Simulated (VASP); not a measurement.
Wanted: the native input for a VASP 6.6.1 run.

```yaml
Task: relaxation of cell and atoms
Functional: PBE
Potentials_or_basis: VASP PAW PBE potentials, release 64 (Rh_pv)
Cutoff: 600 eV
k_mesh: 18 × 18 × 18
Occupations: fermi-dirac, width 0.15 eV
Spin: no spin polarisation
Dipole_correction: no
Further_INCAR_settings: ALGO = Fast; EDIFF = 1e-06; IBRION = 2; EDIFFG = -0.001; NSW = 80; ISIF = 3
```

The structure of Rh lies in POSCAR:

```
Rh
1.0
    0.0000000000      1.9150547755      1.9150547755
    1.9150547755      0.0000000000      1.9150547755
    1.9150547755      1.9150547755      0.0000000000
Rh
1
Direct
    0.0000000000      0.0000000000      0.0000000000
```

These files were run (other wordings do the same):

INCAR

```
SYSTEM = Rh
PREC = Accurate
ENCUT = 600
EDIFF = 1E-6
ISMEAR = -1
SIGMA = 0.15
LREAL = .FALSE.
LASPH = .TRUE.
NELM = 80
ALGO = Fast
ISIF = 3
LWAVE = .FALSE.
LCHARG = .FALSE.
GGA = PE
IBRION = 2
NSW = 80
EDIFFG = -0.001
```

KPOINTS

```
regular mesh
0
G
  18 18 18
  0 0 0
```

Potentials or basis: VASP PAW PBE potentials, release 64 (Rh_pv).

The run is started by

```sh
$ cat potpaw_PBE.64/Rh_pv/POTCAR > POTCAR
$ mpirun -np 1 vasp_std > vasp.out
```

Results of the run:

```json
{
  "Relaxed volume": "14.10 Å³/atom",
  "Relaxed cell": "a = 2.711 Å, b = 2.711 Å, c = 2.711 Å, α = 60.00°, β = 60.00°, γ = 60.00°",
  "Space group after relaxing (to 0.1 Å)": "Fm-3m (No. 225)",
  "Energy gained by relaxing": "0.1 meV/atom",
  "Ionic steps": "9",
  "Pressure after relaxing": "0.0 GPa",
  "Band gap on the k mesh": "zero (an odd number of electrons rules out a gap without spin polarisation)"
}
```

It took 46 s on 1 thread of Intel(R) Xeon(R) 6975P-C (Granite Rapids) (shared host), peak memory 0.17 GiB.
